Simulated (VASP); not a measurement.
# GaBiSe3 (P-6m2) in VASP: a series of runs, part 2 of 2

VASP 6.6.1. Earlier steps stand in the parts before.

## Step 4: Single point, PBE

This run uses another cell than the first one, of 26.19 Å³/atom.

INCAR

```
SYSTEM = GaBiSe3
ALGO = Normal ; EDIFF = 1E-6
ENCUT = 500 ; GGA = PE
GGA_COMPAT = .False. ; ISIF = 2
ISMEAR = 0 ; LASPH = .True.
LCHARG = .False. ; LREAL = .False.
LWAVE = .False. ; NBANDS = 31
NELM = 120 ; PREC = Accurate
SIGMA = 0.15
```

KPOINTS

```
k-points
0
Gamma
  3 3 2
  0 0 0
```

POSCAR

```
GaBiSe3
1.0
    5.2270363934      0.0000000000      0.0000000000
   -2.6135181967      4.5267463032      0.0000000000
    0.0000000000      0.0000000000      5.5341500882
Ga Bi Se
1 1 3
Direct
    0.0000000000      0.0000000000      0.5000000000
    0.6666666667      0.3333333333      0.5000000000
    0.0000000000      0.0000000000      0.0000000000
    0.3333333333      0.6666666667      0.5000000000
    0.3333333333      0.6666666667      0.0000000000
```

Potentials or basis: VASP PAW PBE potentials, release 64 (Ga_d, Bi_d, Se).

Launch:

```
$ cat potpaw_PBE.64/Ga_d/POTCAR potpaw_PBE.64/Bi_d/POTCAR potpaw_PBE.64/Se/POTCAR > POTCAR
$ mpirun -np 1 vasp_std > vasp.out
```

OUTCAR:

```text
SYSTEM = GaBiSe3
   EDIFF = 1E-6
   ENCUT = 500
   GGA = PE
   ISIF = 2
   ISMEAR = 0
   LASPH = .True.
   LREAL = .False.
   NELM = 120
   PREC = Accurate

 ion  position               nearest neighbor table
   1  0.000  0.000  0.500-   3 2.77   3 2.77   2 3.02   2 3.02   2 3.02
   2  0.667  0.333  0.500-   4 3.02   1 3.02   4 3.02   1 3.02   1 3.02   4 3.02
   3  0.000  0.000  0.000-   1 2.77   1 2.77
   4  0.333  0.667  0.500-   5 2.77   5 2.77   2 3.02   2 3.02   2 3.02
   5  0.333  0.667  0.000-   4 2.77   4 2.77

  LATTYP: Found a hexagonal cell.
 ALAT       =     5.2270363934
 C/A-ratio  =     1.0587548415

  Lattice vectors:

 A1 = (   5.2270363934,   0.0000000000,   0.0000000000)
 A2 = (  -2.6135181967,   4.5267463032,   0.0000000000)
 A3 = (   0.0000000000,   0.0000000000,   5.5341500882)

Analysis of symmetry for initial positions (statically):
=====================================================================
 Subroutine PRICEL returns:
 Original cell was already a primitive cell.

[... 156 lines left out ...]

 E-fermi :   4.3632     XC(G=0):  -9.6042

 val. band max:        4.3431118181   @ k =   0.3333   0.0000   0.0000
 cond. band min:       4.3644882901   @ k =   0.3333   0.0000   0.0000
 fundamental gap:      0.0213764720
 Fermi energy:         4.3632278760

 k-point     1 :       0.0000    0.0000    0.0000
  band No.  band energies     occupation
      1     -18.6281      2.00000
      2     -18.6281      2.00000
      3     -18.5637      2.00000
      4     -18.5610      2.00000
      5     -18.5610      2.00000
      6     -10.8621      2.00000
[... 193 lines left out ...]
     30      10.8711      0.00000
     31      11.2563      0.00000

------------------------ aborting loop because EDIFF is reached ----------------------------------------

  FORCE on cell =-STRESS in cart. coord.  units (eV):
  Direction    XX          YY          ZZ          XY          YZ          ZX
  --------------------------------------------------------------------------------------
  -------------------------------------------------------------------------------------
  Total        0.3158555      0.3158555      0.3238629      0.0000000      0.0000000     -0.0000000
  in kB        3.8646162      3.8646162      3.9625904      0.0000000      0.0000000     -0.0000000
  external PRESSURE =       3.8972743 kB  Pullay stress =       0.0000000 kB

 VOLUME and BASIS-vectors are now :
 -----------------------------------------------------------------------------
  energy-cutoff  :      500.00
  volume of cell :      130.95
      direct lattice vectors                 reciprocal lattice vectors
     5.227036393  0.000000000  0.000000000     0.191312997  0.110454611  0.000000000
    -2.613518197  4.526746303  0.000000000     0.000000000  0.220909221  0.000000000
     0.000000000  0.000000000  5.534150088     0.000000000  0.000000000  0.180696220

 POSITION                                       TOTAL-FORCE (eV/Angst)
 -----------------------------------------------------------------------------------
      0.00000      0.00000      2.76708         0.000000      0.000000      0.000000
      2.61352      1.50892      2.76708        -0.000000      0.000000      0.000000
      0.00000      0.00000      0.00000         0.000000     -0.000000      0.000000
     -0.00000      3.01783      2.76708         0.000000      0.000000      0.000000
     -0.00000      3.01783      0.00000        -0.000000      0.000000      0.000000
 -----------------------------------------------------------------------------------
    total drift:                                0.000000     -0.000000      0.000000

  FREE ENERGIE OF THE ION-ELECTRON SYSTEM (eV)
  ---------------------------------------------------
  free  energy   TOTEN  =       -15.9956524358 eV

  energy  without entropy=      -15.9032839764  energy(sigma->0) =      -15.94946821
```

stdout:

```text
POSCAR found type information on POSCAR GaBiSe
 POSCAR found :  3 types and       5 ions
 scaLAPACK will be used
 LDA part: xc-table for (Slater+PW92), standard interpolation
 POSCAR, INCAR and KPOINTS ok, starting setup
 FFT: planning ... GRIDC
 FFT: planning ... GRID_SOFT
 FFT: planning ... GRID
 WAVECAR not read
 entering main loop
```

It took 25 s on 1 thread of Intel Xeon 8481C, shared host; peak memory 0.24 GiB.

What came out:

```
Free energy            : -15.9957 eV
Pressure               : 0.4 GPa
Band gap on the k mesh : zero (bands 23 and 24 overlap by 0.38 eV)
```

Caveat: the k points lie up to 0.57 Å⁻¹ apart; spin-orbit coupling is left out, which moves the levels of the heavy elements.

## Step 5: Relaxation of cell and atoms, PBE

This run uses another cell than the first one, of 27.39 Å³/atom.

INCAR

```
PREC = Accurate
ENCUT = 500
EDIFF = 1E-7
ISMEAR = 0
SIGMA = 0.15
LREAL = False
LASPH = True
NELM = 120
ALGO = Normal
ISIF = 3
LWAVE = False
LCHARG = False
GGA = PE
IBRION = 2
NSW = 36
EDIFFG = -0.08
GGA_COMPAT = False
NELMIN = 4
```

KPOINTS

```
regular mesh
0
Gamma
  3 3 2
```

POSCAR

```
GaBiSe3
1.0
    4.4395198700      0.0000000000      0.0000000000
   -2.2197599400      3.8447369900      0.0000000000
    0.0000000000      0.0000000000      8.0241583400
Ga Bi Se
1 1 3
Direct
    0.6666666700      0.3333333300      0.5000000000
    0.3333333300      0.6666666700      0.0000000000
    0.3333333300      0.6666666700      0.2781790800
    0.3333333300      0.6666666700      0.7218209200
    0.0000000000      0.0000000000      0.5000000000
```

Launch:

```
$ cat potpaw_PBE.64/Ga_d/POTCAR potpaw_PBE.64/Bi_d/POTCAR potpaw_PBE.64/Se/POTCAR > POTCAR
$ mpirun -np 1 vasp_std > vasp.out
```

It took 3.2 min on 1 thread of Intel Xeon 8481C, shared host; peak memory 0.26 GiB.

Results (log left out):

| Quantity | Value |
| --- | --- |
| Free energy | -15.9453 eV |
| Relaxed volume | 30.73 Å³/atom |
| Relaxed cell | a = 4.324 Å, b = 4.324 Å, c = 9.489 Å, α = 90.00°, β = 90.00°, γ = 120.00° |
| Space group after relaxing (to 0.1 Å) | P-6m2 (No. 187) |
| Energy gained by relaxing | 534.8 meV/atom |
| Ionic steps | 12 |
| Pressure after relaxing | -0.2 GPa |
| Largest force after relaxing | 0.017 eV/Å |
| Band gap on the k mesh | zero (bands 23 and 24 overlap by 0.61 eV) |

Forces in eV/Å, atoms in the order of the input:
```
Ga   0.000  0.000  0.000
Bi   0.000  0.000  0.000
Se   0.000  0.000  0.017
Se   0.000  0.000 -0.017
Se   0.000  0.000  0.000
```

The path:
| step | energy change (eV) | largest force (eV/Å) | pressure (GPa) | volume (Å³) |
| --- | --- | --- | --- | --- |
| 1 | 0.0000 | 5.8672 | 14.76 | 136.96 |
| 2 | -1.1939 | 0.5537 | -5.27 | 188.23 |
| 3 | -2.4855 | 0.7295 | -1.43 | 159.48 |
| 4 | -2.4988 | 0.6626 | -1.08 | 158.36 |
| 5 | -2.5059 | 0.5484 | -0.56 | 156.85 |
| 6 | -2.5053 | 0.5818 | -0.70 | 157.25 |
| 7 | -2.5641 | 0.5896 | -0.52 | 155.08 |
| 8 | -2.6168 | 0.5599 | -0.04 | 151.34 |
| 9 | -2.6191 | 0.5488 | 0.12 | 150.29 |
| 10 | -2.6580 | 0.2231 | 0.65 | 149.42 |
| 11 | -2.6616 | 0.0561 | 0.92 | 149.07 |
| 12 | -2.6739 | 0.0169 | -0.18 | 153.64 |

Final structure:
```
Ga Bi Se
1.0
     4.32394    0.00000    0.00000
    -2.16197    3.74465    0.00000
     0.00000    0.00000    9.48911
Ga Bi Se
1 1 3
Direct
  0.66667 0.33333 0.50000
  0.33333 0.66667 0.00000
  0.33333 0.66667 0.27925
  0.33333 0.66667 0.72075
  0.00000 0.00000 0.50000
```

Levels at points of the mesh, in eV from the Fermi level:
| k point | band 19 | band 20 | band 21 | band 22 | band 23 | band 24 | band 25 | band 26 | band 27 |
| --- | --- | --- | --- | --- | --- | --- | --- | --- | --- |
| (0.00, 0.00, 0.00) | -1.41 | -1.23 | -1.23 | -0.63 | -0.63 | -0.02 | 1.69 | 1.69 | 3.90 |
| (0.00, 0.00, 0.50) | -1.97 | -0.99 | -0.99 | -0.98 | -0.98 | 0.50 | 2.08 | 2.08 | 3.97 |

Caveat: the k points lie up to 0.56 Å⁻¹ apart in the final cell, too coarse for converged energies and pressures of a metal; a cell axis changed by over 15 % at a fixed basis, so the end point is rough; spin-orbit coupling is left out, which moves the levels of the heavy elements.

## Step 6: Summary

```tsv
task	cell	k mesh	gap on the mesh (eV)	pressure (GPa)	largest force (eV/Å)
single point	a = 4.323, b = 4.323, c = 9.439 Å, angles 90.0, 90.0, 120.0°, 5 atoms, atomic positions A	3 × 3 × 2	none	0.1	0.01
single point	a = 5.672, b = 5.672, c = 4.407 Å, angles 90.0, 90.0, 120.0°, 5 atoms, atomic positions B	2 × 2 × 3	none	0.0	0.02
single point	a = 5.227, b = 5.227, c = 5.534 Å, angles 90.0, 90.0, 120.0°, 5 atoms, atomic positions C	3 × 3 × 2	none	0.4	-
relaxation of cell and atoms	relaxed from a = 4.440, b = 4.440, c = 8.024 Å, angles 90.0, 90.0, 120.0°, 5 atoms, atomic positions D	3 × 3 × 2	none	-0.2	0.02
```

Alike in all rows: level PBE; potentials or basis VASP PAW PBE potentials, release 64 (Ga_d, Bi_d, Se); no spin polarisation; cutoff (eV) 500; smearing gaussian 0.15 eV.

Caveats: all runs use coarse meshes; spin-orbit coupling is left out, which moves the levels of the heavy elements; a cell axis changed by over 15 % at a fixed basis, so the end point is rough (at least some runs).

Total energies depend on the potentials used, so only differences within one code and one set of settings carry meaning.

The gap in the log of VASP goes by the Fermi energy; the results here count the filled bands.